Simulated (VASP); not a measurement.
# BeSnSb2 (P1) in VASP: further runs

The runs below take BeSnSb2 through single point, with r2SCAN.

All numbers are computed with VASP 6.6.1; they aren't measurements. Logs are shortened: lines on timing, memory, paths and dates and some standing lists are left out, and cuts for length are marked.

## (1) The cell of the first run

The typed cell holds 16 atoms: a = 8.653 Å, b = 8.653 Å, c = 6.062 Å, α = 90.00°, β = 90.00°, γ = 90.00°.

## (2) Single point, r2SCAN

POSCAR

```
BeSnSb2
1.0
    8.6527894354      0.0000000000      0.0000000000
    0.0000000000      8.6527894354      0.0000000000
    0.0000000000      0.0000000000      6.0624185569
Be Sb Sn
4 8 4
Direct
    0.0189736502      0.0098903366     -0.0842803899
    0.0272750194      0.5536999410     -0.0351130490
    0.4898656129     -0.0078555015      0.0285191460
    0.4955490980      0.5157358830      0.0017342913
    0.0184597119      0.2430462472      0.1834304230
    0.2488884095     -0.0100840314      0.7738983965
    0.0060140144      0.7696066164      0.1933489067
    0.2554241053      0.4852471023      0.7866416605
    0.4876544184      0.2680365699      0.1906318393
    0.7526324370      0.0056953888      0.8013466827
    0.5079254537      0.7414301536      0.2269021822
    0.7570111406      0.4945265376      0.8196228870
    0.2265197847      0.2588185020      0.5049116902
    0.2591291533      0.7523986396      0.4985127588
    0.7542808072      0.2464133695      0.5085222954
    0.7494034205      0.7519394813      0.5055988746
```

INCAR.step1

```
SYSTEM = BeSnSb2
  PREC = Accurate
  ENCUT = 520
  ISMEAR = -1
  SIGMA = 0.146
  LREAL = Auto
  LASPH = .TRUE.
  NELM = 60
  NBANDS = 66
  GGA = PE
  ALGO = Normal
  EDIFF = 1E-4
  LWAVE = .TRUE.
  LCHARG = .FALSE.
```

INCAR.step2

```
SYSTEM = BeSnSb2
  PREC = Accurate
  ENCUT = 520
  EDIFF = 1E-7
  ISMEAR = -1
  SIGMA = 0.146
  LREAL = Auto
  LASPH = .TRUE.
  NELM = 60
  ALGO = Normal
  ISIF = 2
  LWAVE = .FALSE.
  LCHARG = .FALSE.
  METAGGA = R2SCAN
  LMIXTAU = .TRUE.
  NBANDS = 66
  ISTART = 1
```

KPOINTS

```
Automatic mesh
0
G
  2 2 2
  0 0 0
```

Potentials or basis: VASP PAW PBE potentials, release 64 (Be, Sb, Sn_d).

Launch:

```bash
> cat potpaw_PBE.64/Be/POTCAR potpaw_PBE.64/Sb/POTCAR potpaw_PBE.64/Sn_d/POTCAR > POTCAR
> cp INCAR.step1 INCAR
> mpirun -np 1 vasp_std > vasp.out
> cp INCAR.step2 INCAR
> mpirun -np 1 vasp_std > vasp.out
```

OUTCAR:

```text
SYSTEM = BeSnSb2
   PREC = Accurate
   ENCUT = 520
   EDIFF = 1E-7
   ISMEAR = -1
   LREAL = Auto
   LASPH = .TRUE.
   NELM = 60
   ISIF = 2
   METAGGA = R2SCAN
   ISTART = 1

 ion  position               nearest neighbor table
   1  0.019  0.010  0.916-   6 2.17  10 2.41   5 2.59   7 2.68
   2  0.027  0.554  0.965-   8 2.33   7 2.33  12 2.55   5 3.00
   3  0.490  0.992  0.029-  11 2.49   9 2.58   6 2.59  10 2.66
   4  0.496  0.516  0.002-  11 2.39   9 2.43   8 2.47  12 2.52
   5  0.018  0.243  0.183-   1 2.59  13 2.66   2 3.00  15 3.02
   6  0.249  0.990  0.774-   1 2.17   3 2.59  14 2.65  13 2.85
   7  0.006  0.770  0.193-   2 2.33   1 2.68  14 2.87  16 2.92
   8  0.255  0.485  0.787-   2 2.33   4 2.47  13 2.61  14 2.90   9 3.68
   9  0.488  0.268  0.191-   4 2.43   3 2.58  13 2.96  15 3.01   8 3.68
  10  0.753  0.006  0.801-   1 2.41   3 2.66  15 2.74  16 2.83
  11  0.508  0.741  0.227-   4 2.39   3 2.49  16 2.69  14 2.71
  12  0.757  0.495  0.820-   4 2.52   2 2.55  15 2.86  16 2.93
  13  0.227  0.259  0.505-   8 2.61   5 2.66   6 2.85   9 2.96
  14  0.259  0.752  0.499-   6 2.65  11 2.71   7 2.87   8 2.90
  15  0.754  0.246  0.509-  10 2.74  12 2.86   9 3.01   5 3.02
  16  0.749  0.752  0.506-  11 2.69  10 2.83   7 2.92  12 2.93

  LATTYP: Found a simple tetragonal cell.
 ALAT       =     8.6527894354
 C/A-ratio  =     0.7006316983

  Lattice vectors:

 A1 = (   8.6527894354,   0.0000000000,   0.0000000000)
 A2 = (   0.0000000000,   8.6527894354,   0.0000000000)
 A3 = (   0.0000000000,   0.0000000000,   6.0624185569)

Analysis of symmetry for initial positions (statically):
=====================================================================
 Subroutine PRICEL returns:
 Original cell was already a primitive cell.

 Routine SETGRP: Setting up the symmetry group for a
 simple tetragonal supercell.

 Subroutine GETGRP returns: Found  1 space group operations
 (whereof  1 operations were pure point group operations)
 out of a pool of 16 trial point group operations.

The static configuration has the point symmetry C_1 .

Analysis of symmetry for dynamics (positions and initial velocities):
=====================================================================
 Subroutine PRICEL returns:
 Original cell was already a primitive cell.

 Routine SETGRP: Setting up the symmetry group for a
 simple tetragonal supercell.

 Subroutine GETGRP returns: Found  1 space group operations
 (whereof  1 operations were pure point group operations)
 out of a pool of 16 trial point group operations.

The dynamic configuration has the point symmetry C_1 .

 Subroutine INISYM returns: Found  1 space group operations
 (whereof  1 operations are pure point group operations),
 and found     1 'primitive' translations

----------------------------------------------------------------------------------------

                                     Primitive cell

  volume of cell :     453.8979

  direct lattice vectors                    reciprocal lattice vectors
     8.652789435  0.000000000  0.000000000     0.115569668  0.000000000  0.000000000
     0.000000000  8.652789435  0.000000000     0.000000000  0.115569668  0.000000000
     0.000000000  0.000000000  6.062418557     0.000000000  0.000000000  0.164950670

  length of vectors
     8.652789435  8.652789435  6.062418557     0.115569668  0.115569668  0.164950670

  position of ions in fractional coordinates (direct lattice)
     0.018973650  0.009890337  0.915719610
     0.027275019  0.553699941  0.964886951
     0.489865613  0.992144498  0.028519146
     0.495549098  0.515735883  0.001734291
     0.018459712  0.243046247  0.183430423
     0.248888409  0.989915969  0.773898397
[... 8 lines left out ...]
     0.754280807  0.246413369  0.508522295
     0.749403421  0.751939481  0.505598875

  ion indices of the primitive-cell ions
   primitive index   ion index
                 1           1
                 2           2
                 3           3
                 4           4
                 5           5
                 6           6
[... 8 lines left out ...]
                15          15
                16          16

----------------------------------------------------------------------------------------

 KPOINTS: Automatic mesh

Automatic generation of k-mesh.
 Grid dimensions read from file:
 generate k-points for:    2    2    2

 Generating k-lattice:

  Cartesian coordinates                     Fractional coordinates (reciprocal lattice)
     0.057784834  0.000000000  0.000000000     0.500000000  0.000000000  0.000000000
     0.000000000  0.057784834  0.000000000     0.000000000  0.500000000  0.000000000
     0.000000000  0.000000000  0.082475335     0.000000000  0.000000000  0.500000000

  Length of vectors
     0.057784834  0.057784834  0.082475335

  Shift w.r.t. Gamma in fractional coordinates (k-lattice)
     0.000000000  0.000000000  0.000000000

 Subroutine IBZKPT returns following result:
 ===========================================

 Found      8 irreducible k-points:

 Following reciprocal coordinates:
            Coordinates               Weight
  0.000000  0.000000  0.000000      1.000000
  0.500000  0.000000  0.000000      1.000000
  0.000000  0.500000  0.000000      1.000000
  0.500000  0.500000  0.000000      1.000000
  0.000000  0.000000  0.500000      1.000000
  0.500000  0.000000  0.500000      1.000000
  0.000000  0.500000  0.500000      1.000000
  0.500000  0.500000  0.500000      1.000000
   k-points           NKPTS =      8   k-points in BZ     NKDIM =      8   number of bands    NBANDS=     66
   number of dos      NEDOS =    301   number of ions     NIONS =     16
   total plane-waves  NPLWV = 196608
   dimension x,y,z NGX =    64 NGY =   64 NGZ =   48
   dimension x,y,z NGXF=   128 NGYF=  128 NGZF=   96
   ions per type =               4   8   4
   NGX,Y,Z   is equivalent  to a cutoff of  12.30, 12.30, 13.16 a.u.
   NGXF,Y,Z  is equivalent  to a cutoff of  24.59, 24.59, 26.33 a.u.
 SYSTEM =  BeSnSb2
   PREC   = accura    normal or accurate (medium, high low for compatibility)
   ISTART =      1    job   : 0-new  1-cont  2-samecut
   ICHARG =      0    charge: 1-file 2-atom 10-const
   ISPIN  =      1    spin polarized calculation?
   LNONCOLLINEAR =      F non collinear calculations
   LSORBIT =      F    spin-orbit coupling
   LASPH  =      T    aspherical Exc in radial PAW
   ENCUT  =  520.0 eV  38.22 Ry    6.18 a.u.  16.09 16.09 11.27*2*pi/ulx,y,z
   NELM   =     60;   NELMIN=  2; NELMDL=  0     # of ELM steps
   EDIFF  = 0.1E-06   stopping-criterion for ELM
   LREAL  =      T    real-space projection
   EDIFFG = 0.1E-05   stopping-criterion for IOM
   NSW    =      0    number of steps for IOM
   IBRION =     -1    ionic relax: 0-MD 1-quasi-New 2-CG
   NFREE  =      0    steps in history (QN), initial steepest desc. (CG)
   ISIF   =      2    stress and relaxation
   ISYM   =      2    0-nonsym 1-usesym 2-fastsym
   POTIM  = 0.5000    time-step for ionic-motion
   TEBEG  =    0.0;   TEEND  =   0.0 temperature during run
   PSTRESS=    0.0 pullay stress
   NELECT =     104.0000    total number of electrons
   NUPDOWN=      -1.0000    fix difference up-down
   EMIN   =  10.00;   EMAX   =-10.00  energy-range for DOS
   EFERMI =   0.00;   METHOD = LEGACY
   ISMEAR =    -1;   SIGMA  =   0.15  broadening in eV -4-tet -1-fermi 0-gaus
   EFERMI_NEDOS =   21; number of points for ismear=-14 and -15
   IALGO  =     38    algorithm
   IMIX   =      4    mixing-type and parameters
     AMIX     =   0.40;   BMIX     =  1.00
     AMIX_MAG =   1.60;   BMIX_MAG =  1.00
  volume/ion in A,a.u.               =      28.37       191.44
  Fermi-wavevector in a.u.,A,eV,Ry     =   1.001767  1.893064 13.653941  1.003536
  Thomas-Fermi vector in A             =   2.134210
   LORBIT       =      0    0 simple, 1 ext, 2 COOP (PROOUT), +10 PAW based schemes
   METAGGA = R2SCAN    functional components
   LHFCALC =     F    Hartree Fock is set to
   AEXX    =    0.0000 exact exchange contribution
   IVDW    =     0    specifies the selected vdW correction
   LEPSILON=     F    determine dielectric tensor
   LRPA    =     F    only Hartree local field effects (RPA)
 non-spin polarized calculation
  energy-cutoff  :      520.00
  volume of cell :      453.90
 maximum number of plane-waves:     12235
   NGX = 33   NGY = 33   NGZ = 23

 number of electron     104.0000001 magnetization

 Free energy of the ion-electron system (eV)
  ---------------------------------------------------
  ext. energy  EPLUGINS =         0.00000000
  ---------------------------------------------------
  free energy    TOTEN  =      -319.79446194 eV

  energy without entropy =     -319.62138362  energy(sigma->0) =     -319.70792278

 E-fermi :   5.4226     XC(G=0):  -9.4337

 val. band max:        5.3786897060   @ k =   0.0000   0.0000   0.0000
 cond. band min:       5.4483023854   @ k =   0.0000   0.0000   0.5000
 fundamental gap:      0.0696126794
 Fermi energy:         5.4226129385

 k-point     1 :       0.0000    0.0000    0.0000
  band No.  band energies     occupation
      1     -17.1419      2.00000
      2     -17.1183      2.00000
      3     -17.0818      2.00000
      4     -17.0542      2.00000
      5     -17.0484      2.00000
      6     -17.0296      2.00000
[... 56 lines left out ...]
     63       8.1046      0.00000
     64       8.1977      0.00000

 k-point     2 :       0.5000    0.0000    0.0000
  band No.  band energies     occupation
      1     -17.1419      2.00000
      2     -17.1182      2.00000
      3     -17.0817      2.00000
      4     -17.0541      2.00000
      5     -17.0484      2.00000
      6     -17.0293      2.00000
[... 56 lines left out ...]
     63       8.4080      0.00000
     64       8.5600      0.00000

 k-point     3 :       0.0000    0.5000    0.0000
  band No.  band energies     occupation
      1     -17.1417      2.00000
      2     -17.1181      2.00000
      3     -17.0812      2.00000
      4     -17.0542      2.00000
      5     -17.0484      2.00000
      6     -17.0301      2.00000
[... 324 lines left out ...]
     63       8.6534      0.00000
     64       8.7261      0.00000

 k-point     8 :       0.5000    0.5000    0.5000
  band No.  band energies     occupation
      1     -17.1419      2.00000
      2     -17.1181      2.00000
      3     -17.0812      2.00000
      4     -17.0538      2.00000
      5     -17.0484      2.00000
      6     -17.0299      2.00000
[... 56 lines left out ...]
     63       9.4180      0.00000
     64       9.6189      0.00000
 [bands above 64 left out]

------------------------ aborting loop because EDIFF is reached ----------------------------------------

  FORCE on cell =-STRESS in cart. coord.  units (eV):
  Direction    XX          YY          ZZ          XY          YZ          ZX
  --------------------------------------------------------------------------------------
  -------------------------------------------------------------------------------------
  Total        5.1369444      4.7640126      4.6172126     -0.4306981      4.3605052      0.6905706
  in kB       18.1324820     16.8161006     16.2979233     -1.5202862     15.3917925      2.4375890
  external PRESSURE =      17.0821686 kB  Pullay stress =       0.0000000 kB

 VOLUME and BASIS-vectors are now :
 -----------------------------------------------------------------------------
  energy-cutoff  :      520.00
  volume of cell :      453.90
      direct lattice vectors                 reciprocal lattice vectors
     8.652789435  0.000000000  0.000000000     0.115569668  0.000000000  0.000000000
     0.000000000  8.652789435  0.000000000     0.000000000  0.115569668  0.000000000
     0.000000000  0.000000000  6.062418557     0.000000000  0.000000000  0.164950670

 POSITION                                       TOTAL-FORCE (eV/Angst)
 -----------------------------------------------------------------------------------
      0.16418      0.08558      5.55148        -1.885127     -0.062494      1.949108
      0.23600      4.79105      5.84955        -1.057003     -1.206707      0.305212
      4.23870      8.58482      0.17289         0.158037      0.527357     -0.356788
      4.28788      4.46255      0.01051         0.329144     -0.505573     -0.220941
      0.15973      2.10303      1.11203        -1.512955      0.585020     -0.511696
      2.15358      8.56553      4.69170         2.273744      0.898101      0.405452
[... 8 lines left out ...]
      6.52663      2.13216      3.08288        -0.196322      0.648480     -1.387316
      6.48443      6.50637      3.06515         1.145198     -0.336690      0.505919
 -----------------------------------------------------------------------------------
    total drift:                                0.004550     -0.013034     -0.017264

  FREE ENERGIE OF THE ION-ELECTRON SYSTEM (eV)
  ---------------------------------------------------
  free  energy   TOTEN  =      -319.7944619391 eV

  energy  without entropy=     -319.6213836160  energy(sigma->0) =     -319.70792278
```

It took 42 min on 1 thread of Intel Xeon 8259CL, shared host; peak memory 0.59 GiB.

What came out:

- Free energy: -319.7945 eV
- Pressure: 1.7 GPa
- Largest force: 2.712 eV/Å
- Band gap on the k mesh: zero (bands 52 and 53 overlap by 0.15 eV)

Forces on the atoms (eV/Å):
```
Be  -1.885 -0.062  1.949
Be  -1.057 -1.207  0.305
Be   0.158  0.527 -0.357
Be   0.329 -0.506 -0.221
Sb  -1.513  0.585 -0.512
Sb   2.274  0.898  0.405
Sb   0.004  0.564  0.520
Sb   0.414  1.866  0.783
Sb   0.207 -0.918  1.038
Sb  -0.511 -0.608  0.334
Sb  -0.386  0.696 -1.199
Sb   0.350  0.482 -0.454
Sn   1.481 -1.429 -1.026
Sn  -0.814 -1.199 -0.683
Sn  -0.196  0.648 -1.387
Sn   1.145 -0.337  0.506
```

Stress tensor (GPa, compression positive):
```
 1.81 -0.15  0.24
-0.15  1.68  1.54
 0.24  1.54  1.63
```

Levels at points of the mesh, in eV from the Fermi level:
```csv
k point,band 50,band 51,band 52,band 53,band 54,band 55
"(0.00, 0.00, 0.00)",-0.73,-0.43,-0.04,0.24,0.46,0.63
"(0.50, 0.00, 0.00)",-1.42,-0.52,0.05,0.78,1.04,1.29
"(0.00, 0.50, 0.00)",-1.26,-0.61,-0.23,0.80,1.15,1.35
"(0.50, 0.50, 0.00)",-1.46,-1.44,-1.12,0.98,1.02,1.09
"(0.00, 0.00, 0.50)",-1.00,-0.87,-0.54,-0.10,0.03,1.23
"(0.50, 0.00, 0.50)",-1.33,-1.30,-0.89,1.34,1.49,1.66
"(0.00, 0.50, 0.50)",-1.44,-1.17,-1.06,1.42,1.45,1.90
"(0.50, 0.50, 0.50)",-0.88,-0.68,-0.59,1.44,1.60,1.76
```

Caveat: the k points lie up to 0.52 Å⁻¹ apart; the atoms stand as in a frame of molecular dynamics; semilocal functionals underestimate gaps, and a narrow one can read as zero; the PAW data sets were made with another functional, which shifts forces and pressure a little; spin-orbit coupling is left out, which moves the levels of the heavy elements.

## (3) Single point, r2SCAN

POSCAR

```
BeSnSb2
1.0
    8.6527894354      0.0000000000      0.0000000000
    0.0000000000      8.6527894354      0.0000000000
    0.0000000000      0.0000000000      6.0624185569
Be Sb Sn
4 8 4
Direct
    0.0211016345      0.0083991412     -0.0570787049
    0.0141149858      0.5494866176     -0.0190110595
    0.4936469369     -0.0056585221      0.0515988787
    0.4951800841      0.5256281843      0.0140978389
    0.0228174973      0.2402160616      0.1760792314
    0.2524934897     -0.0136559431      0.7662629949
    0.0154406855      0.7822999797      0.1843640437
    0.2538914204      0.4904717758      0.7802879256
    0.4876130445      0.2715465362      0.1833378856
    0.7484241987      0.0071596565      0.8063514510
    0.5091840074      0.7387081412      0.2293300911
    0.7595344887      0.4946530864      0.8266893737
    0.2220857233      0.2613087972      0.4989518575
    0.2601143847      0.7516711285      0.4934194121
    0.7585190936      0.2434046287      0.5087237001
    0.7463288051      0.7522414649      0.5120194145
```

INCAR.step1 is that of step 2.

Edit INCAR.step2 of step 2 so:

```diff
@@ -3,3 +3,3 @@
   ENCUT = 520
-  EDIFF = 1E-7
+  EDIFF = 1E-6
   ISMEAR = -1
```

KPOINTS is that of step 2.

Potentials or basis: VASP PAW PBE potentials, release 64 (Be, Sb, Sn_d).

Launch:

```bash
> cat potpaw_PBE.64/Be/POTCAR potpaw_PBE.64/Sb/POTCAR potpaw_PBE.64/Sn_d/POTCAR > POTCAR
> cp INCAR.step1 INCAR
> mpirun -np 1 vasp_std > vasp.out
> cp INCAR.step2 INCAR
> mpirun -np 1 vasp_std > vasp.out
```

It took 37 min on 1 thread of Intel Xeon 8259CL, shared host; peak memory 0.59 GiB.

Results (log left out):

```
Free energy            : -319.6182 eV
Pressure               : 1.7 GPa
Largest force          : 2.446 eV/Å
Band gap on the k mesh : zero (bands 52 and 53 overlap by 0.12 eV)
```

Forces on the atoms (eV/Å):
```
Be  -1.133 -0.034  0.799
Be  -0.015 -1.089  0.071
Be   0.024  0.483 -0.876
Be   0.242 -1.368 -1.044
Sb  -1.777  1.018 -0.606
Sb   1.368  1.512  1.003
Sb  -0.583 -0.320  0.893
Sb  -0.067  1.687  1.149
Sb   0.174 -0.891  1.275
Sb  -0.198 -0.668  0.468
Sb  -0.242  1.422 -0.817
Sb  -0.137  0.351 -0.754
Sn   1.933 -1.471 -0.287
Sn  -0.953 -1.228 -0.572
Sn  -0.310  0.840 -1.224
Sn   1.673 -0.246  0.523
```

Stress tensor (GPa, compression positive):
```
0.75 0.18 0.89
0.18 2.41 1.69
0.89 1.69 1.85
```

Levels at points of the mesh, in eV from the Fermi level:
| k point | band 50 | band 51 | band 52 | band 53 | band 54 | band 55 |
| --- | --- | --- | --- | --- | --- | --- |
| (0.00, 0.00, 0.00) | -0.76 | -0.49 | 0.06 | 0.19 | 0.44 | 0.69 |
| (0.50, 0.00, 0.00) | -1.38 | -0.62 | -0.15 | 0.65 | 1.04 | 1.24 |
| (0.00, 0.50, 0.00) | -1.22 | -0.37 | -0.06 | 0.70 | 1.06 | 1.42 |
| (0.50, 0.50, 0.00) | -1.37 | -1.33 | -1.11 | 0.91 | 1.02 | 1.07 |
| (0.00, 0.00, 0.50) | -0.95 | -0.91 | -0.61 | -0.06 | -0.03 | 1.21 |
| (0.50, 0.00, 0.50) | -1.40 | -1.31 | -1.03 | 1.34 | 1.45 | 1.68 |
| (0.00, 0.50, 0.50) | -1.36 | -1.12 | -0.96 | 1.26 | 1.38 | 1.93 |
| (0.50, 0.50, 0.50) | -0.97 | -0.62 | -0.52 | 1.38 | 1.52 | 1.73 |

Caveat: the k points lie up to 0.52 Å⁻¹ apart; the atoms stand as in a frame of molecular dynamics; semilocal functionals underestimate gaps, and a narrow one can read as zero; the PAW data sets were made with another functional, which shifts forces and pressure a little; spin-orbit coupling is left out, which moves the levels of the heavy elements.

The gap in the log of VASP goes by the Fermi energy; the results here count the filled bands.